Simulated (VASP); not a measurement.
# BaTiO3 (P1) in VASP: single point with PBE

Aim: the single point of BaTiO3 with PBE.

Everything below comes from runs of VASP 6.6.1. Logs are shortened: lines on timing, memory, paths and dates and some standing lists are left out, and cuts for length are marked.

**1. The cell of the first run**

The typed cell holds 15 atoms: a = 4.060 Å, b = 4.060 Å, c = 12.337 Å, α = 90.25°, β = 80.83°, γ = 89.70°.

**2. Single point, PBE (the part above a cut slid along it)**

Input file INCAR:

```
SYSTEM = BaTiO3
PREC = Accurate ; ENCUT = 520
EDIFF = 1E-6 ; ISMEAR = 0
SIGMA = 0.05 ; LREAL = Auto
LASPH = .TRUE. ; NELM = 80
ALGO = Normal ; ISIF = 2
LWAVE = .FALSE. ; LCHARG = .FALSE.
GGA = PE ; NBANDS = 73
```

Input file KPOINTS:

```
Automatic mesh
0
G
  6 6 2
  0 0 0
```

Input file POSCAR:

```
BaTiO3
1.0
    2.8630706609     -1.6529946168     -2.3563003513
    0.0000000000      3.3059892335     -2.3563003513
   10.0207473130      4.1324865419      5.8907508784
Ba Ti O
3 3 9
Direct
    0.6189697306      0.9950454834      0.7521515055
    0.9523030640      0.9950454834      0.0854848389
    0.7856363973      0.9950454834      0.4188181722
    0.0190312312      0.4808124839      0.9235625054
    0.3523645646      0.4808124839      0.2568958387
    0.1856978979      0.4808124839      0.5902291720
    0.0549571762      0.0222297307      0.9132979497
    0.3882905095      0.0222297307      0.2466312830
    0.2216238428      0.0222297307      0.5799646163
   -0.4344192441      0.5116061510      0.9132979497
   -0.1010859108      0.5116061510      0.2466312830
   -0.2677525775      0.5116061510      0.5799646163
    0.4733944394      0.5116061510      0.0764234231
    0.3067277728      0.5116061510      0.4097567564
    0.1400611061      0.5116061510      0.7430900898
```

Potentials or basis: VASP PAW PBE potentials, release 64 (Ba_sv, Ti_sv, O).

Command:

```
cat potpaw_PBE.64/Ba_sv/POTCAR potpaw_PBE.64/Ti_sv/POTCAR potpaw_PBE.64/O/POTCAR > POTCAR
mpirun -np 1 vasp_std > vasp.out
```

OUTCAR:

```text
SYSTEM = BaTiO3
   PREC = Accurate
   ENCUT = 520
   EDIFF = 1E-6
   ISMEAR = 0
   LREAL = Auto
   LASPH = .TRUE.
   NELM = 80
   ISIF = 2
   GGA = PE

 ion  position               nearest neighbor table
   1  0.619  0.995  0.752-  15 2.78   7 2.78  10 2.78  15 2.87  12 2.87   9 2.87  15 2.87  10 2.87
                             7 2.87  12 2.98   9 2.98  15 2.98   6 3.43   6 3.48   6 3.48   4 3.48
   2  0.952  0.995  0.085-   7 2.10  11 2.78   8 2.78  13 2.78   4 2.80   4 2.86   8 2.87  11 2.87
                            13 2.87  13 2.87  13 2.98   5 3.48   5 3.54   5 3.54   5 3.64   3 4.06
   3  0.786  0.995  0.419-  12 2.78   9 2.78  14 2.78   9 2.87  12 2.87  11 2.87   8 2.87  14 2.87
                            14 2.87  11 2.98  14 2.98   8 2.98   5 3.43   6 3.48   5 3.48   5 3.48
   4  0.019  0.481  0.924-  10 1.87   7 1.87   7 2.21  15 2.21  10 2.21   2 2.80   2 2.86   1 3.48
                             1 3.54   1 3.54   1 3.64
   5  0.352  0.481  0.257-  14 1.87   8 1.87  11 1.87  11 2.21   8 2.21  13 2.21   3 3.43   2 3.48
                             3 3.48   3 3.48   2 3.54   2 3.54   3 3.54   2 3.64
   6  0.186  0.481  0.590-   9 1.87  12 1.87  15 1.87  12 2.21   9 2.21  14 2.21   1 3.43   3 3.48
                             1 3.48   1 3.48   3 3.54   3 3.54   1 3.54   3 3.64
   7  0.055  0.022  0.913-   4 1.87   2 2.10   4 2.21   1 2.78   1 2.87
   8  0.388  0.022  0.247-   5 1.87   5 2.21   2 2.78   2 2.87   3 2.87   3 2.98
   9  0.222  0.022  0.580-   6 1.87   6 2.21   3 2.78   3 2.87   1 2.87   1 2.98
  10  0.566  0.512  0.913-   4 1.87   4 2.21   1 2.78   1 2.87
  11  0.899  0.512  0.247-   5 1.87   5 2.21   2 2.78   2 2.87   3 2.87   3 2.98
  12  0.732  0.512  0.580-   6 1.87   6 2.21   3 2.78   3 2.87   1 2.87   1 2.98
  13  0.473  0.512  0.076-   5 2.21   2 2.78   2 2.87   2 2.87   2 2.98
  14  0.307  0.512  0.410-   5 1.87   6 2.21   3 2.78   3 2.87   3 2.87   3 2.98
  15  0.140  0.512  0.743-   6 1.87   4 2.21   1 2.78   1 2.87   1 2.87   1 2.98

  LATTYP: Found a triclinic cell.
 ALAT       =     5.7261413218
 B/A-ratio  =     0.7089884383
 C/A-ratio  =     2.7614608727
 COS(alpha) =     0.0006804949
 COS(beta)  =     0.4526589576
 COS(gamma) =     0.7052301180

  Lattice vectors:

 A1 = (  -2.8630706609,   4.9589838503,   0.0000000000)
 A2 = (   0.0000000000,   3.3059892335,  -2.3563003513)
 A3 = ( -15.7468886348,  -0.8264973083,  -1.1781501758)

Analysis of symmetry for initial positions (statically):
=====================================================================
 Subroutine PRICEL returns:
 Original cell was already a primitive cell.

 Routine SETGRP: Setting up the symmetry group for a
 triclinic supercell.

 Subroutine GETGRP returns: Found  1 space group operations
 (whereof  1 operations were pure point group operations)
 out of a pool of  2 trial point group operations.

The static configuration has the point symmetry C_1 .

Analysis of symmetry for dynamics (positions and initial velocities):
=====================================================================
 Subroutine PRICEL returns:
 Original cell was already a primitive cell.

 Routine SETGRP: Setting up the symmetry group for a
 triclinic supercell.

 Subroutine GETGRP returns: Found  1 space group operations
 (whereof  1 operations were pure point group operations)
 out of a pool of  2 trial point group operations.

The dynamic configuration has the point symmetry C_1 .

 Subroutine INISYM returns: Found  1 space group operations
 (whereof  1 operations are pure point group operations),
 and found     1 'primitive' translations

----------------------------------------------------------------------------------------

                                     Primitive cell

  volume of cell :     200.7274

  direct lattice vectors                    reciprocal lattice vectors
     2.863070661 -1.652994617 -2.356300351     0.145531395 -0.117631626 -0.165042155
     0.000000000  3.305989234 -2.356300351     0.000000000  0.201654216 -0.141464705
    10.020747313  4.132486542  5.890750878     0.058212558  0.033609036  0.047154902

  length of vectors
     4.059767993  4.059767993 12.336683819     0.249510520  0.246326380  0.082108793

  position of ions in fractional coordinates (direct lattice)
     0.618969731  0.995045483  0.752151506
     0.952303064  0.995045483  0.085484839
     0.785636397  0.995045483  0.418818172
     0.019031231  0.480812484  0.923562505
[... 49 lines left out ...]
     0.000000000  0.000000000  0.000000000

 Subroutine IBZKPT returns following result:
 ===========================================

 Found     40 irreducible k-points:

 Following reciprocal coordinates:
            Coordinates               Weight
  0.000000  0.000000  0.000000      1.000000
  0.166667  0.000000  0.000000      2.000000
  0.333333  0.000000  0.000000      2.000000
  0.500000  0.000000 -0.000000      1.000000
  0.000000  0.166667  0.000000      2.000000
  0.166667  0.166667  0.000000      2.000000
[... 16 lines left out ...]
  0.333333  0.000000  0.500000      2.000000
  0.500000 -0.000000  0.500000      1.000000
 [... further k-points ...]
   k-points           NKPTS =     40   k-points in BZ     NKDIM =     40   number of bands    NBANDS=     73
   number of dos      NEDOS =    301   number of ions     NIONS =     15
   total plane-waves  NPLWV =  86400
   dimension x,y,z NGX =    30 NGY =   30 NGZ =   96
   dimension x,y,z NGXF=    60 NGYF=   60 NGZF=  192
   ions per type =               3   3   9
   NGX,Y,Z   is equivalent  to a cutoff of  12.28, 12.28, 12.94 a.u.
   NGXF,Y,Z  is equivalent  to a cutoff of  24.57, 24.57, 25.87 a.u.
 SYSTEM =  BaTiO3
   PREC   = accura    normal or accurate (medium, high low for compatibility)
   ISTART =      0    job   : 0-new  1-cont  2-samecut
   ICHARG =      2    charge: 1-file 2-atom 10-const
   ISPIN  =      1    spin polarized calculation?
   LNONCOLLINEAR =      F non collinear calculations
   LSORBIT =      F    spin-orbit coupling
   LASPH  =      T    aspherical Exc in radial PAW
   ENCUT  =  520.0 eV  38.22 Ry    6.18 a.u.   7.55  7.55 22.94*2*pi/ulx,y,z
   NELM   =     80;   NELMIN=  2; NELMDL= -5     # of ELM steps
   EDIFF  = 0.1E-05   stopping-criterion for ELM
   LREAL  =      T    real-space projection
   EDIFFG = 0.1E-04   stopping-criterion for IOM
   NSW    =      0    number of steps for IOM
   IBRION =     -1    ionic relax: 0-MD 1-quasi-New 2-CG
   NFREE  =      0    steps in history (QN), initial steepest desc. (CG)
   ISIF   =      2    stress and relaxation
   ISYM   =      2    0-nonsym 1-usesym 2-fastsym
   POTIM  = 0.5000    time-step for ionic-motion
   TEBEG  =    0.0;   TEEND  =   0.0 temperature during run
   PSTRESS=    0.0 pullay stress
   NELECT =     120.0000    total number of electrons
   NUPDOWN=      -1.0000    fix difference up-down
   EMIN   =  10.00;   EMAX   =-10.00  energy-range for DOS
   EFERMI =   0.00;   METHOD = LEGACY
   ISMEAR =     0;   SIGMA  =   0.05  broadening in eV -4-tet -1-fermi 0-gaus
   EFERMI_NEDOS =   21; number of points for ismear=-14 and -15
   IALGO  =     38    algorithm
   IMIX   =      4    mixing-type and parameters
     AMIX     =   0.40;   BMIX     =  1.00
     AMIX_MAG =   1.60;   BMIX_MAG =  1.00
  volume/ion in A,a.u.               =      13.38        90.31
  Fermi-wavevector in a.u.,A,eV,Ry     =   1.379112  2.606145 25.877618  1.901951
  Thomas-Fermi vector in A             =   2.504112
   LORBIT       =      0    0 simple, 1 ext, 2 COOP (PROOUT), +10 PAW based schemes
   GGA     = PE    functional components
   LHFCALC =     F    Hartree Fock is set to
   AEXX    =    0.0000 exact exchange contribution
   IVDW    =     0    specifies the selected vdW correction
   LEPSILON=     F    determine dielectric tensor
   LRPA    =     F    only Hartree local field effects (RPA)
 non-spin polarized calculation
 Gauss-broadening in eV      SIGMA  =   0.05
  energy-cutoff  :      520.00
  volume of cell :      200.73
 maximum number of plane-waves:      5438
   NGX = 15   NGY = 15   NGZ = 45

 number of electron     120.0000007 magnetization

 Free energy of the ion-electron system (eV)
  ---------------------------------------------------
  ext. energy  EPLUGINS =         0.00000000
  ---------------------------------------------------
  free energy    TOTEN  =      -113.21468565 eV

  energy without entropy =     -113.21131115  energy(sigma->0) =     -113.21299840

 E-fermi :   4.7328     XC(G=0): -10.9923

 val. band max:        4.6946887190   @ k =   0.3333   0.0000   0.5000
 cond. band min:       4.7645585046   @ k =   0.0000   0.0000   0.5000
 fundamental gap:      0.0698697855
 Fermi energy:         4.7327617204

 k-point     1 :       0.0000    0.0000    0.0000
  band No.  band energies     occupation
      1     -53.6374      2.00000
      2     -52.9275      2.00000
      3     -52.2526      2.00000
      4     -30.1095      2.00000
      5     -29.9101      2.00000
      6     -29.7099      2.00000
[... 1789 lines left out ...]
     71       8.0344      0.00000
     72       8.3155      0.00000

 [... further k-points ...]

 [bands above 72 left out]

------------------------ aborting loop because EDIFF is reached ----------------------------------------

  FORCE on cell =-STRESS in cart. coord.  units (eV):
  Direction    XX          YY          ZZ          XY          YZ          ZX
  --------------------------------------------------------------------------------------
  -------------------------------------------------------------------------------------
  Total        9.2391087      6.7030380     10.4180134      9.0693351      1.5925183     14.5480517
  in kB       73.7452408     53.5026887     83.1550891     72.3901325     12.7112530    116.1204628
  external PRESSURE =      70.1343395 kB  Pullay stress =       0.0000000 kB

 VOLUME and BASIS-vectors are now :
 -----------------------------------------------------------------------------
  energy-cutoff  :      520.00
  volume of cell :      200.73
      direct lattice vectors                 reciprocal lattice vectors
     2.863070661 -1.652994617 -2.356300351     0.145531395 -0.117631626 -0.165042155
     0.000000000  3.305989234 -2.356300351     0.000000000  0.201654216 -0.141464705
    10.020747313  4.132486542  5.890750878     0.058212558  0.033609036  0.047154902

 POSITION                                       TOTAL-FORCE (eV/Angst)
 -----------------------------------------------------------------------------------
      9.30927      5.37471      0.62763        -0.130486     -0.111541     -0.209419
      3.58313      2.06872     -4.08497         7.041775      3.624744      6.130177
      6.44620      3.72172     -1.72867        -0.266765     -0.151948     -0.251224
      9.30927      5.37471      4.26269        -4.374061     -0.641839     -1.505188
      3.58313      2.06872     -0.44991        -0.767569     -0.575457     -0.717438
      6.44620      3.72172      1.90639        -0.788306     -0.456968     -0.636772
      9.30927      3.75684      5.19814        -3.891464     -2.062440     -3.700497
      3.58313      0.45085      0.48553         0.185372      0.116259      0.240135
      6.44620      2.10384      2.84183         0.230342      0.126723      0.212757
     10.77123      4.53065      2.84183        -1.251085     -2.099903     -2.896694
      5.04508      1.22466     -1.87077        -0.188940     -0.028176      0.137855
      7.90815      2.87766      0.48553         0.178055      0.107963      0.173556
      2.12118      1.22466     -1.87077         2.323436      1.262886      1.925802
      4.98425      2.87766      0.48553         0.758232      0.452293      0.543378
      7.84732      4.53065      2.84183         0.941463      0.437402      0.553571
 -----------------------------------------------------------------------------------
    total drift:                               -0.025910      0.025395     -0.017822

  FREE ENERGIE OF THE ION-ELECTRON SYSTEM (eV)
  ---------------------------------------------------
  free  energy   TOTEN  =      -113.2146856540 eV

  energy  without entropy=     -113.2113111511  energy(sigma->0) =     -113.21299840
```

Run time: 37 min. Hardware: 1 thread of Intel Xeon 6975P-C (Granite Rapids), shared host; peak memory 0.51 GiB.

Results:

* Free energy: -113.2147 eV
* Pressure: 7.0 GPa
* Largest force: 10.015 eV/Å
* Band gap on the k mesh: 0.07 eV (least direct gap 0.10 eV)

Forces on the atoms (eV/Å):
```
Ba  -0.130 -0.112 -0.209
Ba   7.042  3.625  6.130
Ba  -0.267 -0.152 -0.251
Ti  -4.374 -0.642 -1.505
Ti  -0.768 -0.575 -0.717
Ti  -0.788 -0.457 -0.637
O   -3.891 -2.062 -3.700
O    0.185  0.116  0.240
O    0.230  0.127  0.213
O   -1.251 -2.100 -2.897
O   -0.189 -0.028  0.138
O    0.178  0.108  0.174
O    2.323  1.263  1.926
O    0.758  0.452  0.543
O    0.941  0.437  0.554
```

Caveat: the cell differs from its parent crystal (the part above a cut slid along it); the cell stands under pressure; spin-orbit coupling is left out, which moves the levels of the heavy elements; forces of over 1 eV/Å act on the atoms, so gaps and moduli don't describe the material at rest. A k mesh can miss the band edges.
